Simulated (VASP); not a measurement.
# Pd (P6/mmm) in VASP: notebook

The runs below take Pd through relaxation of cell and atoms, single point, with BLYP.

All numbers are computed with VASP 6.6.1; they aren't measurements. Logs are shortened: lines on timing, memory, paths and dates and some standing lists are left out, and cuts for length are marked.

**1. The cell of the first run**

It takes space group P6/mmm (No. 191, hexagonal). The conventional cell has a = 4.365 Å, b = 4.365 Å, c = 2.676 Å, α = 90.00°, β = 90.00°, γ = 120.00°. Pd (site symmetry 6/mmm) has 14 Pd at 2.68 to 2.85 Å within 3.5 Å. Pd (site symmetry -6m2) has 11 Pd at 2.52 to 2.85 Å within 3.3 Å.

This isn't the form of Pd at room conditions, which is fcc.

**2. Relaxation of cell and atoms, BLYP**

INCAR reads:

```
PREC = Accurate ; ENCUT = 600
EDIFF = 1E-6 ; ISMEAR = -1
SIGMA = 0.1 ; LREAL = F
LASPH = T ; NELM = 80
ALGO = Normal ; ISIF = 3
LWAVE = F ; LCHARG = F
GGA = B5 ; ALDAX = 1.0
AGGAX = 1.0 ; AGGAC = 1.0
ALDAC = 0.0 ; IBRION = 2
NSW = 80 ; EDIFFG = -0.01
```

KPOINTS reads:

```
regular mesh
0
Gamma
  8 8 12
```

POSCAR reads:

```
Pd
1.0
    4.3646624039      0.0000000000      0.0000000000
   -2.1823312020      3.7799085207      0.0000000000
    0.0000000000      0.0000000000      2.6755380536
Pd
3
Direct
    0.0000000000      0.0000000000      0.0000000000
    0.3333333333      0.6666666667      0.5000000000
    0.6666666667      0.3333333333      0.5000000000
```

Potentials or basis: VASP PAW PBE potentials, release 64 (Pd).

On the command line:

```
$ cat potpaw_PBE.64/Pd/POTCAR > POTCAR
$ mpirun -np 1 vasp_std > vasp.out
```

OUTCAR:

```text
PREC = Accurate
   ENCUT = 600
   EDIFF = 1E-6
   ISMEAR = -1
   LREAL = F
   LASPH = T
   NELM = 80
   ISIF = 3
   GGA = B5
   IBRION = 2
   NSW = 80
   EDIFFG = -0.01

 ion  position               nearest neighbor table
   1  0.000  0.000  0.000-   2 2.85   3 2.85   2 2.85   3 2.85   3 2.85   3 2.85   2 2.85   2 2.85
                             3 2.85   3 2.85   2 2.85   2 2.85
   2  0.333  0.667  0.500-   3 2.52   3 2.52   3 2.52   1 2.85   1 2.85   1 2.85   1 2.85   1 2.85
                             1 2.85
   3  0.667  0.333  0.500-   2 2.52   2 2.52   2 2.52   1 2.85   1 2.85   1 2.85   1 2.85   1 2.85
                             1 2.85

  LATTYP: Found a hexagonal cell.
 ALAT       =     4.3646624039
 C/A-ratio  =     0.6130000000

  Lattice vectors:

 A1 = (   4.3646624039,   0.0000000000,   0.0000000000)
 A2 = (  -2.1823312020,   3.7799085207,   0.0000000000)
 A3 = (   0.0000000000,   0.0000000000,   2.6755380536)

Analysis of symmetry for initial positions (statically):
=====================================================================
 Subroutine PRICEL returns:
 Original cell was already a primitive cell.

 Routine SETGRP: Setting up the symmetry group for a
 hexagonal supercell.

 Subroutine GETGRP returns: Found 24 space group operations
 (whereof 24 operations were pure point group operations)
 out of a pool of 24 trial point group operations.

The static configuration has the point symmetry D_6h.

Analysis of symmetry for dynamics (positions and initial velocities):
=====================================================================
 Subroutine PRICEL returns:
 Original cell was already a primitive cell.

 Routine SETGRP: Setting up the symmetry group for a
 hexagonal supercell.

 Subroutine GETGRP returns: Found 24 space group operations
 (whereof 24 operations were pure point group operations)
 out of a pool of 24 trial point group operations.

The dynamic configuration has the point symmetry D_6h.

 Subroutine INISYM returns: Found 24 space group operations
 (whereof 24 operations are pure point group operations),
 and found     1 'primitive' translations

----------------------------------------------------------------------------------------

                                     Primitive cell

  volume of cell :      44.1411

  direct lattice vectors                    reciprocal lattice vectors
     4.364662404  0.000000000  0.000000000     0.229112794  0.132278334  0.000000000
    -2.182331202  3.779908521  0.000000000     0.000000000  0.264556667  0.000000000
     0.000000000  0.000000000  2.675538054     0.000000000  0.000000000  0.373756598

  length of vectors
     4.364662404  4.364662404  2.675538054     0.264556667  0.264556667  0.373756598

  position of ions in fractional coordinates (direct lattice)
     0.000000000  0.000000000  0.000000000
[... 83 lines left out ...]
   NSW    =     80    number of steps for IOM
   IBRION =      2    ionic relax: 0-MD 1-quasi-New 2-CG
   NFREE  =      1    steps in history (QN), initial steepest desc. (CG)
   ISIF   =      3    stress and relaxation
   ISYM   =      2    0-nonsym 1-usesym 2-fastsym
   POTIM  = 0.5000    time-step for ionic-motion
   TEBEG  =    0.0;   TEEND  =   0.0 temperature during run
   PSTRESS=    0.0 pullay stress
   NELECT =      30.0000    total number of electrons
   NUPDOWN=      -1.0000    fix difference up-down
   EMIN   =  10.00;   EMAX   =-10.00  energy-range for DOS
   EFERMI =   0.00;   METHOD = LEGACY
   ISMEAR =    -1;   SIGMA  =   0.10  broadening in eV -4-tet -1-fermi 0-gaus
   EFERMI_NEDOS =   21; number of points for ismear=-14 and -15
   IALGO  =     38    algorithm
   IMIX   =      4    mixing-type and parameters
     AMIX     =   0.40;   BMIX     =  1.00
     AMIX_MAG =   1.60;   BMIX_MAG =  1.00
  volume/ion in A,a.u.               =      14.71        99.29
  Fermi-wavevector in a.u.,A,eV,Ry     =   1.439354  2.719984 28.187725  2.071739
  Thomas-Fermi vector in A             =   2.558219
   LORBIT       =      0    0 simple, 1 ext, 2 COOP (PROOUT), +10 PAW based schemes
   GGA     = B5    functional components
   LHFCALC =     F    Hartree Fock is set to
   AEXX    =    0.0000 exact exchange contribution
   IVDW    =     0    specifies the selected vdW correction
   LEPSILON=     F    determine dielectric tensor
   LRPA    =     F    only Hartree local field effects (RPA)
 conjugate gradient relaxation of ions
 non-spin polarized calculation
  energy-cutoff  :      600.00
  volume of cell :       44.14
 maximum number of plane-waves:      1517
 NGX is ok and might be reduce to    36

--------------------------------------- Ionic step        1  -------------------------------------------

 number of electron      30.0000010 magnetization

 Free energy of the ion-electron system (eV)
  ---------------------------------------------------
  ext. energy  EPLUGINS =         0.00000000
  ---------------------------------------------------
  free energy    TOTEN  =       -12.57478470 eV

  energy without entropy =      -12.40011780  energy(sigma->0) =      -12.48745125

 E-fermi :  10.3875     XC(G=0): -12.5473

 val. band max:       10.3820253003   @ k =   0.3750   0.2500   0.5000
 cond. band min:      10.3942842938   @ k =   0.2500   0.2500   0.5000
 fundamental gap:      0.0122589935
 Fermi energy:        10.3874512920

 k-point     1 :       0.0000    0.0000    0.0000
  band No.  band energies     occupation
      1       3.3589      2.00000
      2       5.1767      2.00000
      3       6.8757      2.00000
      4       7.0926      2.00000
      5       7.0926      2.00000
      6       7.1430      2.00000
[... 623 lines left out ...]
  FREE ENERGIE OF THE ION-ELECTRON SYSTEM (eV)
  ---------------------------------------------------
  free  energy   TOTEN  =       -12.9924098881 eV

  energy  without entropy=      -12.7973856378  energy(sigma->0) =      -12.89489776

[... ionic steps 4 to 7 ...]

--------------------------------------- Ionic step        8  -------------------------------------------

 number of electron      30.0000011 magnetization

------------------------ aborting loop because EDIFF is reached ----------------------------------------
[... 69 lines left out ...]
--------------------------------------- Ionic step       10  -------------------------------------------

 number of electron      30.0000011 magnetization

 Free energy of the ion-electron system (eV)
  ---------------------------------------------------
  ext. energy  EPLUGINS =         0.00000000
  ---------------------------------------------------
  free energy    TOTEN  =       -12.99688779 eV

  energy without entropy =      -12.80745167  energy(sigma->0) =      -12.90216973

 E-fermi :   8.3073     XC(G=0): -11.7768

 val. band max:        8.3019273406   @ k =   0.3750   0.0000   0.1667
 cond. band min:       8.3085939631   @ k =   0.0000   0.0000   0.0833
 fundamental gap:      0.0066666225
 Fermi energy:         8.3073238345

 k-point     1 :       0.0000    0.0000    0.0000
  band No.  band energies     occupation
      1       2.2216      2.00000
      2       3.9898      2.00000
      3       5.2094      2.00000
      4       5.5727      2.00000
      5       5.6384      2.00000
      6       5.6384      2.00000
[... 549 lines left out ...]
  FREE ENERGIE OF THE ION-ELECTRON SYSTEM (eV)
  ---------------------------------------------------
  free  energy   TOTEN  =       -12.9968877946 eV

  energy  without entropy=      -12.8074516693  energy(sigma->0) =      -12.90216973

 reached required accuracy - stopping structural energy minimisation
```

OSZICAR:

```text
N       E                     dE             d eps       ncg     rms          rms(c)
DAV:   1     0.212301659640E+03    0.21230E+03   -0.16824E+04  2660   0.174E+03
DAV:   2    -0.773806279487E+01   -0.22004E+03   -0.20981E+03  2864   0.358E+02
DAV:   3    -0.132089525785E+02   -0.54709E+01   -0.53348E+01  2875   0.606E+01
DAV:   4    -0.132592556737E+02   -0.50303E-01   -0.50274E-01  2885   0.575E+00
[... 87 lines left out ...]
DAV:   2    -0.129968895927E+02    0.78686E-03   -0.32313E-03  2672   0.512E-01    0.498E-02
DAV:   3    -0.129969326388E+02   -0.43046E-04   -0.32292E-04  2828   0.209E-01    0.735E-02
DAV:   4    -0.129968844369E+02    0.48202E-04   -0.17434E-04  2810   0.161E-01    0.228E-02
DAV:   5    -0.129968875343E+02   -0.30974E-05   -0.83618E-06  2669   0.230E-02    0.259E-03
DAV:   6    -0.129968877946E+02   -0.26028E-06   -0.21473E-07  1351   0.416E-03
  10 F= -.12996888E+02 E0= -.12902170E+02  d E =-.786850E-04
```

Wall time 11 min (1 thread of Intel Xeon 8259CL, shared host); peak memory 0.22 GiB.

What came out:

```
Free energy                           : -12.9969 eV
Relaxed volume                        : 16.76 Å³/atom
Relaxed cell                          : a = 4.607 Å, b = 4.607 Å, c = 2.735 Å, α = 90.00°, β = 90.00°, γ = 120.00°
Space group after relaxing (to 0.1 Å) : P6/mmm (No. 191)
Energy gained by relaxing             : 140.7 meV/atom
Ionic steps                           : 10
Pressure after relaxing               : 0.0 GPa
Band gap on the k mesh                : zero (bands 15 and 16 overlap by 0.82 eV)
```

Step by step:
| step | energy change (eV) | largest force (eV/Å) | pressure (GPa) | volume (Å³) |
| --- | --- | --- | --- | --- |
| 1 | 0.0000 | 0.0000 | 23.98 | 44.14 |
| 2 | 0.0493 | 0.0000 | -13.14 | 59.73 |
| 3 | -0.4176 | 0.0000 | -0.82 | 50.64 |
| 4 | -0.4181 | 0.0000 | -0.39 | 50.45 |
| 5 | -0.4181 | 0.0000 | -0.06 | 50.32 |
| 6 | -0.4219 | 0.0000 | 0.16 | 50.21 |
| 7 | -0.4220 | 0.0000 | 0.25 | 50.19 |
| 8 | -0.4220 | 0.0000 | 0.24 | 50.19 |
| 9 | -0.4221 | 0.0000 | -0.16 | 50.35 |
| 10 | -0.4221 | 0.0000 | -0.01 | 50.29 |

Final structure:
```
CELL_PARAMETERS angstrom
4.60723 0.00000 0.00000
-2.30361 3.98998 0.00000
0.00000 0.00000 2.73550
ATOMIC_POSITIONS crystal
Pd 0.00000 0.00000 0.00000
Pd 0.33333 0.66667 0.50000
Pd 0.66667 0.33333 0.50000
```

Levels at points of the mesh, in eV from the Fermi level:
```csv
k point,band 12,band 13,band 14,band 15,band 16,band 17,band 18,band 19
"(0.00, 0.00, 0.00)",-1.36,-1.23,-1.23,0.06,0.06,7.09,7.09,7.14
"(0.50, 0.00, 0.00)",-0.44,-0.35,-0.33,-0.26,-0.03,0.12,1.70,6.71
"(0.00, 0.00, 0.50)",-0.44,-0.20,-0.20,0.58,2.32,2.99,8.98,9.68
"(0.50, 0.00, 0.50)",-0.60,-0.40,0.08,0.33,3.09,3.17,6.11,6.36
```

Caveat: the PAW data sets were made with another functional, which shifts forces and pressure a little.

(Continued in part 2 of 2.)
